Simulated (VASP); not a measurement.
Write the native input for VASP 6.6.1 that does the following.

* Task: relaxation of cell and atoms
* Functional: PBE
* Potentials or basis: VASP PAW PBE potentials, release 64 (Nb_sv, H)
* Cutoff: 600 eV
* k mesh: 6 × 6 × 4
* Occupations: gaussian, width 0.1 eV
* Spin: no spin polarisation
* Dipole correction: no
* Further INCAR settings: ALGO = Normal; EDIFF = 1e-06; IBRION = 2; EDIFFG = -0.04; NSW = 90; ISIF = 3

The structure of NbH lies in POSCAR:

```
NbH
1.0
    4.1436444364      0.0000000000      0.0000000000
   -2.0718222182      3.5885013462      0.0000000000
    0.0000000000      0.0000000000      5.1767166827
Nb H
3 3
Direct
    0.2682895026      0.2745044329      0.6666666667
    0.0062149304      0.7317104974      0.6666666667
    0.7254955671      0.9937850696      0.6666666667
    0.4116370031      0.5000000000      0.9116370031
    0.0883629969      0.5883629969      0.9116370031
    0.5000000000      0.9116370031      0.9116370031
```

The cell was built from a structure type or drawn by symmetry, and may not be a known phase.

These files were run (other wordings do the same):

INCAR

```
PREC = Accurate ; ENCUT = 600
EDIFF = 1E-6 ; ISMEAR = 0
SIGMA = 0.1 ; LREAL = F
LASPH = T ; NELM = 100
ALGO = Normal ; ISIF = 3
LWAVE = F ; LCHARG = F
GGA = PE ; IBRION = 2
NSW = 90 ; EDIFFG = -0.04
```

KPOINTS

```
regular mesh
0
Gamma
  6 6 4
```

Potentials or basis: VASP PAW PBE potentials, release 64 (Nb_sv, H).

The run is started by

```console
$ cat potpaw_PBE.64/Nb_sv/POTCAR potpaw_PBE.64/H/POTCAR > POTCAR
$ mpirun -np 1 vasp_std > vasp.out
```

It gave:

* Relaxed volume: 10.63 Å³/atom
* Relaxed cell: a = 5.091 Å, b = 5.091 Å, c = 2.840 Å, α = 90.00°, β = 90.00°, γ = 120.00°
* Space group after relaxing (to 0.1 Å): P-6m2 (No. 187)
* Energy gained by relaxing: 3025.5 meV/atom
* Ionic steps: 60
* Pressure after relaxing: -0.1 GPa
* Largest force after relaxing: 0.027 eV/Å
* Band gap on the k mesh: zero (bands 21 and 22 overlap by 0.69 eV)

Caveat: the volume moved by over 15 % at a fixed basis, so the end points are rough.

Run time: 62 min on 1 thread of Intel(R) Xeon(R) Platinum 8259CL CPU @ 2.50GHz (Skylake/Cascade Lake) (shared host), peak memory 0.29 GiB.
